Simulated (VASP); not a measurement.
# Si2Mo (I4/mmm) in VASP: a series of runs, part 2 of 2

VASP 6.6.1. Earlier steps stand in the parts before.

**3. Single point, PBEsol (strain +0.050 along x and y, +0.025 along z)**

INCAR

```
SYSTEM = Si2Mo
PREC     = Accurate       ! precision mode
ENCUT    = 520            ! plane-wave cutoff, eV
EDIFF    = 1E-6           ! SCF threshold, eV
ISMEAR   = 0              ! smearing method
SIGMA    = 0.15           ! smearing width, eV
LREAL    = .False.        ! projectors in reciprocal space
LASPH    = .True.         ! aspherical terms in the spheres
NELM     = 100            ! most SCF steps
ALGO     = Normal         ! electronic algorithm
ISIF     = 2              ! what is computed and relaxed
LWAVE    = .False.        ! write WAVECAR
LCHARG   = .True.         ! write CHGCAR
GGA      = PS             ! functional
LELF     = .True.         ! ELF
LVHAR    = .True.       
NBANDS   = 18             ! bands
```

KPOINTS

```
Automatic mesh
0
Gamma
  20 20 20
  0 0 0
```

POSCAR

```
Si2Mo
1.0
   -1.6747868345      1.6747868345      4.0084593000
    1.6747868345     -1.6747868345      4.0084593000
    1.6747868345      1.6747868345     -4.0084593000
Si Mo
2 1
Direct
    0.3350596655      0.3350596655      0.0000000000
    0.6649403345      0.6649403345      0.0000000000
    0.0000000000      0.0000000000      0.0000000000
```

Potentials or basis: VASP PAW PBE potentials, release 64 (Si, Mo_sv).

Command:

```bash
> cat potpaw_PBE.64/Si/POTCAR potpaw_PBE.64/Mo_sv/POTCAR > POTCAR
> mpirun -np 1 vasp_std > vasp.out
```

OUTCAR:

```text
SYSTEM = Si2Mo
   PREC = Accurate
   ENCUT = 520
   EDIFF = 1E-6
   ISMEAR = 0
   LREAL = .False.
   LASPH = .True.
   NELM = 100
   ISIF = 2
   GGA = PS

 ion  position               nearest neighbor table
   1  0.335  0.335  0.000-   2 2.64   3 2.69   3 2.71   3 2.71   3 2.71   3 2.71   2 2.73   2 2.73
                             2 2.73   2 2.73
   2  0.665  0.665  0.000-   1 2.64   3 2.69   3 2.71   3 2.71   3 2.71   3 2.71   1 2.73   1 2.73
                             1 2.73   1 2.73
   3  0.000  0.000  0.000-   1 2.69   2 2.69   1 2.71   2 2.71   2 2.71   2 2.71   2 2.71   1 2.71
                             1 2.71   1 2.71

  LATTYP: Found a body centered tetragonal cell.
 ALAT       =     3.3495736690
 C/A-ratio  =     2.3934146229

  Lattice vectors:

 A1 = (  -1.6747868345,   1.6747868345,   4.0084593000)
 A2 = (   1.6747868345,  -1.6747868345,   4.0084593000)
 A3 = (   1.6747868345,   1.6747868345,  -4.0084593000)

Analysis of symmetry for initial positions (statically):
=====================================================================
 Subroutine PRICEL returns:
 Original cell was already a primitive cell.

 Routine SETGRP: Setting up the symmetry group for a
 body centered tetragonal supercell.

[... 172 lines left out ...]
 fundamental gap:      0.0226836836
 Fermi energy:        10.5109916726

 k-point     1 :       0.0000    0.0000    0.0000
  band No.  band energies     occupation
      1     -50.2084      2.00000
      2     -24.3068      2.00000
      3     -24.3052      2.00000
      4     -24.3052      2.00000
      5      -1.9914      2.00000
      6       4.8814      2.00000
[... 481 lines left out ...]
      5      -0.1539      2.00000
      6       3.4603      2.00000
[... 10 lines left out ...]
     17      16.9707      0.00000
     18      18.5619      0.00000

 [... further k-points ...]

------------------------ aborting loop because EDIFF is reached ----------------------------------------

  FORCE on cell =-STRESS in cart. coord.  units (eV):
  Direction    XX          YY          ZZ          XY          YZ          ZX
  --------------------------------------------------------------------------------------
  -------------------------------------------------------------------------------------
  Total       -6.0516635     -6.0516635     -4.7936509      0.0000000      0.0000000     -0.0000000
  in kB     -215.5900967   -215.5900967   -170.7734840      0.0000000      0.0000000     -0.0000000
  external PRESSURE =    -200.6512258 kB  Pullay stress =       0.0000000 kB

 VOLUME and BASIS-vectors are now :
 -----------------------------------------------------------------------------
  energy-cutoff  :      520.00
  volume of cell :       44.97
      direct lattice vectors                 reciprocal lattice vectors
    -1.674786835  1.674786835  4.008459300     0.000000000  0.298545456  0.124736205
     1.674786835 -1.674786835  4.008459300     0.298545456  0.000000000  0.124736205
     1.674786835  1.674786835 -4.008459300     0.298545456  0.298545456  0.000000000

 POSITION                                       TOTAL-FORCE (eV/Angst)
 -----------------------------------------------------------------------------------
      0.00000      0.00000      2.68615         0.000000      0.000000      0.205171
      0.00000      0.00000      5.33077         0.000000      0.000000     -0.205171
      0.00000      0.00000      0.00000        -0.000000     -0.000000     -0.000000
 -----------------------------------------------------------------------------------
    total drift:                               -0.000000      0.000000      0.000000

  FREE ENERGIE OF THE ION-ELECTRON SYSTEM (eV)
  ---------------------------------------------------
  free  energy   TOTEN  =       -24.7134163622 eV

  energy  without entropy=      -24.7105073909  energy(sigma->0) =      -24.71196188
```

OSZICAR:

```text
N       E                     dE             d eps       ncg     rms          rms(c)
DAV:   1     0.116690805385E+03    0.11669E+03   -0.11092E+04 23076   0.115E+03
DAV:   2    -0.226203373817E+02   -0.13931E+03   -0.13644E+03 27650   0.291E+02
DAV:   3    -0.257932584649E+02   -0.31729E+01   -0.31327E+01 28874   0.388E+01
DAV:   4    -0.258129135136E+02   -0.19655E-01   -0.19634E-01 27358   0.329E+00
DAV:   5    -0.258130545272E+02   -0.14101E-03   -0.14101E-03 27290   0.296E-01    0.176E+01
DAV:   6    -0.249786556335E+02    0.83440E+00   -0.80218E+00 24118   0.170E+01    0.378E+00
DAV:   7    -0.247610313754E+02    0.21762E+00   -0.14377E+00 23838   0.683E+00    0.348E+00
DAV:   8    -0.247150130923E+02    0.46018E-01   -0.12758E-01 25016   0.243E+00    0.445E-01
DAV:   9    -0.247135548034E+02    0.14583E-02   -0.31038E-03 28860   0.390E-01    0.276E-01
DAV:  10    -0.247134533746E+02    0.10143E-03   -0.80061E-04 25298   0.241E-01    0.703E-02
DAV:  11    -0.247134244450E+02    0.28930E-04   -0.36175E-04 24724   0.137E-01    0.517E-02
DAV:  12    -0.247134165597E+02    0.78854E-05   -0.32090E-05 24682   0.379E-02    0.131E-02
DAV:  13    -0.247134163622E+02    0.19745E-06   -0.89401E-07 13550   0.563E-03
   1 F= -.24713416E+02 E0= -.24711962E+02  d E =-.290897E-02
```

Wall time 12 min (1 thread of Intel Xeon Platinum 8375C at 2.90GHz (Ice Lake), shared host); peak memory 0.59 GiB.

Results:

- Free energy: -24.7134 eV
- Pressure: -20.1 GPa
- Largest force: 0.205 eV/Å
- Band gap on the k mesh: zero (bands 11 and 12 overlap by 0.81 eV)

Forces in eV/Å, atoms in the order of the input:
```
Si   0.000  0.000  0.205
Si   0.000  0.000 -0.205
Mo   0.000  0.000  0.000
```

Stress tensor (GPa, compression positive):
```
-21.56   0.00   0.00
  0.00 -21.56   0.00
  0.00   0.00 -17.08
```

Caveat: the cell differs from its parent crystal (strain +0.050 along x and y, +0.025 along z); the cell stands under tension; the PAW data sets were made with another functional, which shifts forces and pressure a little.

**4. Single point, PBEsol (strain +0.050 along x and y, +0.050 along z)**

INCAR: that of step 3 with these lines changed.

```diff
@@ -12,6 +12,4 @@
 LWAVE    = .False.        ! write WAVECAR
-LCHARG   = .True.         ! write CHGCAR
+LCHARG   = .False.        ! write CHGCAR
 GGA      = PS             ! functional
-LELF     = .True.         ! ELF
-LVHAR    = .True.       
 NBANDS   = 18             ! bands
```

KPOINTS

```
regular mesh
0
Gamma
  20 20 20
  0 0 0
```

POSCAR

```
Si2Mo
1.0
   -1.6747868345      1.6747868345      4.1062266000
    1.6747868345     -1.6747868345      4.1062266000
    1.6747868345      1.6747868345     -4.1062266000
Si Mo
2 1
Direct
    0.3350596655      0.3350596655      0.0000000000
    0.6649403345      0.6649403345      0.0000000000
    0.0000000000      0.0000000000      0.0000000000
```

Command:

```bash
> cat potpaw_PBE.64/Si/POTCAR potpaw_PBE.64/Mo_sv/POTCAR > POTCAR
> mpirun -np 1 vasp_std > vasp.out
```

Run time: 12 min. Hardware: 1 thread of Intel Xeon Platinum 8375C at 2.90GHz (Ice Lake), shared host; peak memory 0.6 GiB.

It converged, with:

```
Free energy            : -24.5681 eV
Pressure               : -23.2 GPa
Largest force          : 0.298 eV/Å
Band gap on the k mesh : zero (bands 11 and 12 overlap by 0.85 eV)
```

Forces in eV/Å, atoms in the order of the input:
```
Si   0.000  0.000  0.298
Si   0.000  0.000 -0.298
Mo   0.000  0.000  0.000
```

Stress tensor (GPa, compression positive):
```
-22.27   0.00   0.00
  0.00 -22.27   0.00
  0.00   0.00 -25.06
```

Levels at points of the mesh, in eV from the Fermi level:
| k point | band 7 | band 8 | band 9 | band 10 | band 11 | band 12 | band 13 | band 14 | band 15 | band 16 |
| --- | --- | --- | --- | --- | --- | --- | --- | --- | --- | --- |
| (0.00, 0.00, 0.00) | -3.59 | -2.49 | -2.24 | -2.24 | 0.33 | 2.43 | 3.18 | 3.18 | 3.45 | 3.62 |
| (0.50, 0.00, 0.00) | -4.43 | -4.06 | -2.18 | -2.15 | -0.35 | 1.82 | 2.88 | 3.08 | 3.78 | 5.32 |
| (0.50, 0.50, 0.00) | -5.22 | -5.03 | -3.93 | -2.55 | -1.14 | 1.86 | 2.15 | 2.66 | 2.92 | 4.35 |
| (0.50, 0.50, 0.50) | -2.86 | -1.85 | -0.47 | -0.47 | -0.44 | -0.44 | 0.43 | 3.69 | 4.18 | 5.90 |

Caveat: the cell differs from its parent crystal (strain +0.050 along x and y, +0.050 along z); the cell stands under tension; the PAW data sets were made with another functional, which shifts forces and pressure a little.

**5. Single point, PBEsol (strain -0.025 along x and y, +0.000 along z)**

INCAR

```
ALGO = Normal ; EDIFF = 1E-7
ENCUT = 520 ; GGA = PS
ISIF = 2 ; ISMEAR = 0
LASPH = T ; LCHARG = T
LELF = T ; LREAL = F
LVHAR = T ; LWAVE = F
NBANDS = 18 ; NELM = 60
PREC = Accurate ; SIGMA = 0.15
```

KPOINTS

```
k-points
0
Gamma
  20 20 20
```

POSCAR

```
Si2Mo
1.0
   -1.5551592035      1.5551592035      3.9106920000
    1.5551592035     -1.5551592035      3.9106920000
    1.5551592035      1.5551592035     -3.9106920000
Si Mo
2 1
Direct
    0.3350596655      0.3350596655      0.0000000000
    0.6649403345      0.6649403345      0.0000000000
    0.0000000000      0.0000000000      0.0000000000
```

Command:

```bash
> cat potpaw_PBE.64/Si/POTCAR potpaw_PBE.64/Mo_sv/POTCAR > POTCAR
> mpirun -np 1 vasp_std > vasp.out
```

It took 5 min on 1 thread of Intel Xeon 6975P-C (Granite Rapids), shared host; peak memory 0.52 GiB.

The run converged. Its results:

```
Free energy            : -24.9853 eV
Pressure               : 12.6 GPa
Largest force          : 0.112 eV/Å
Band gap on the k mesh : zero (bands 11 and 12 overlap by 0.95 eV)
```

Forces in eV/Å, atoms in the order of the input:
```
Si   0.000  0.000 -0.112
Si   0.000  0.000  0.112
Mo   0.000  0.000  0.000
```

Stress tensor (GPa, compression positive):
```
15.77  0.00  0.00
 0.00 15.77  0.00
 0.00  0.00  6.23
```

Levels at points of the mesh, in eV from the Fermi level:
```csv
k point,band 8,band 9,band 10,band 11,band 12,band 13,band 14,band 15
"(0.00, 0.00, 0.00)",-3.47,-2.70,-2.70,0.51,2.92,3.67,3.87,3.87
"(0.50, 0.00, 0.00)",-4.75,-2.91,-2.67,-0.55,2.53,3.35,4.04,4.37
"(0.50, 0.50, 0.00)",-5.18,-4.68,-3.52,-1.21,2.62,2.95,3.10,3.22
"(0.50, 0.50, 0.50)",-2.44,-0.69,-0.69,-0.31,-0.31,0.64,4.49,5.73
```

Caveat: the cell differs from its parent crystal (strain -0.025 along x and y, +0.000 along z); the stress differs along the axes, from 6 to 16 GPa; the PAW data sets were made with another functional, which shifts forces and pressure a little.

**6. Summary**

| cell | gap on the mesh (eV) | pressure (GPa) | largest force (eV/Å) |
| --- | --- | --- | --- |
| a = 4.712 Å, angles 139.4, 139.4, 58.8°, 3 atoms | none | -17.4 | 0.26 |
| a = 4.656 Å, angles 137.8, 137.8, 61.2°, 3 atoms | none | -20.1 | 0.21 |
| a = 4.740 Å, angles 138.6, 138.6, 60.0°, 3 atoms | none | -23.2 | 0.30 |
| a = 4.487 Å, angles 139.4, 139.4, 58.7°, 3 atoms | none | 12.6 | 0.11 |

Alike in all rows: task single point; level PBEsol; potentials or basis VASP PAW PBE potentials, release 64 (Si, Mo_sv); no spin polarisation; k mesh 20 × 20 × 20; cutoff (eV) 520; smearing gaussian 0.15 eV.

Caveats: the PAW data sets were made with another functional, which shifts forces and pressure a little; the cell stands under tension (at least some runs); the stress differs along the axes, from -24 to -14 GPa (at least some runs); the stress differs along the axes, from 6 to 16 GPa (at least some runs).

Total energies depend on the potentials used, so only differences within one code and one set of settings carry meaning.

The gap in the log of VASP goes by the Fermi energy; the results here count the filled bands.